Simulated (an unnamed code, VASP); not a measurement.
Ag in VASP and in the unnamed code

File POSCAR:

```
Ag
1.0
    0.0000000000      2.1248240000      2.1248240000
    2.1248240000      0.0000000000      2.1248240000
    2.1248240000      2.1248240000      0.0000000000
Ag
1
Direct
    0.0000000000      0.0000000000      0.0000000000
```

The input INCAR.step1:

```
SYSTEM = Ag
PREC     = Accurate       ! precision mode
ENCUT    = 520            ! plane-wave cutoff, eV
ISMEAR   = 0              ! smearing method
SIGMA    = 0.15           ! smearing width, eV
LREAL    = .False.        ! projectors in reciprocal space
LASPH    = .True.         ! aspherical terms in the spheres
NELM     = 80             ! most SCF steps
NBANDS   = 12             ! bands
GGA      = PE             ! functional
ALGO     = Normal         ! electronic algorithm
EDIFF    = 1E-4           ! SCF threshold, eV
LWAVE    = .True.         ! write WAVECAR
LCHARG   = .False.        ! write CHGCAR
```

The input INCAR.step2:

```
SYSTEM = Ag
PREC     = Accurate       ! precision mode
ENCUT    = 520            ! plane-wave cutoff, eV
EDIFF    = 1E-6           ! SCF threshold, eV
ISMEAR   = 0              ! smearing method
SIGMA    = 0.15           ! smearing width, eV
LREAL    = .False.        ! projectors in reciprocal space
LASPH    = .True.         ! aspherical terms in the spheres
NELM     = 80             ! most SCF steps
ALGO     = Normal         ! electronic algorithm
ISIF     = 2              ! what is computed and relaxed
LWAVE    = .False.        ! write WAVECAR
LCHARG   = .False.        ! write CHGCAR
METAGGA  = R2SCAN         ! meta-GGA
LMIXTAU  = .True.       
NBANDS   = 12             ! bands
ISTART   = 1
```

File KPOINTS:

```
regular mesh
0
Gamma
  20 20 20
  0 0 0
```

Input for the unnamed code:

```yaml
crystal:
  lattice:
    - [0.0, 2.124824, 2.124824]
    - [2.124824, 0.0, 2.124824]
    - [2.124824, 2.124824, 0.0]
  atoms:
    - { symbol: Ag, position: [0.0, 0.0, 0.0] }
basis:
  ecutwfc: 500
kpoints:
  mp_grid: { grid: [20, 20, 20] }
hamiltonian:
  xc: r2scan
scf:
  occupations: { method: gaussian, width: 0.15 }
output:
  forces: true
  stress: true
  eigenvalues: true
  write_density: true
  write_potential: true
  elf: true
  volumetric_format: npy
```

Change from the starting cell: strain +0.040 along x and y, +0.040 along z, atoms carried along.

Alike in both runs: task single point; functional r2SCAN; k mesh 20 × 20 × 20; occupations gaussian, width 0.15 eV; no spin polarisation.

```csv
,VASP,unnamed code
version,VASP 6.6.1,unnamed code
potentials or method,"VASP PAW PBE potentials, release 64 (Ag)","scalar-relativistic, plane waves, PAW"
plane-wave cutoff (eV),520,500
valence electrons in the cell,11,19
```

|  | VASP | unnamed code | unnamed code less VASP |
| --- | --- | --- | --- |
| gap on the k mesh at the Fermi level (eV) | none | none | - |
| pressure (GPa) | -8.0 | -8.0 | -0.01 |

VASP's potentials were made for PBE, not for r2SCAN. A gap of «none» marks a metal or a gap that the smearing closes. The functional is the same, so the differences come from potentials, cutoffs and numerics. VASP's potentials hold 11 valence electrons a cell and the unnamed code's 19, so a difference there can come from the potentials and not from the codes.

How long it took:

- unnamed code: 6.9 s of wall time on 1 thread of an Intel Xeon Platinum 8488C (Sapphire Rapids), started by `dft run input.yaml --threads 1 --pin off --max-ram 2560MiB --backend cpu --events-out ev --progress --plain --runs-dir out`.

Each time is that of a single run on a shared host, so it is rough. A time includes anything else that the run computed. The unnamed code was a development build. These times show the scale of the cost.
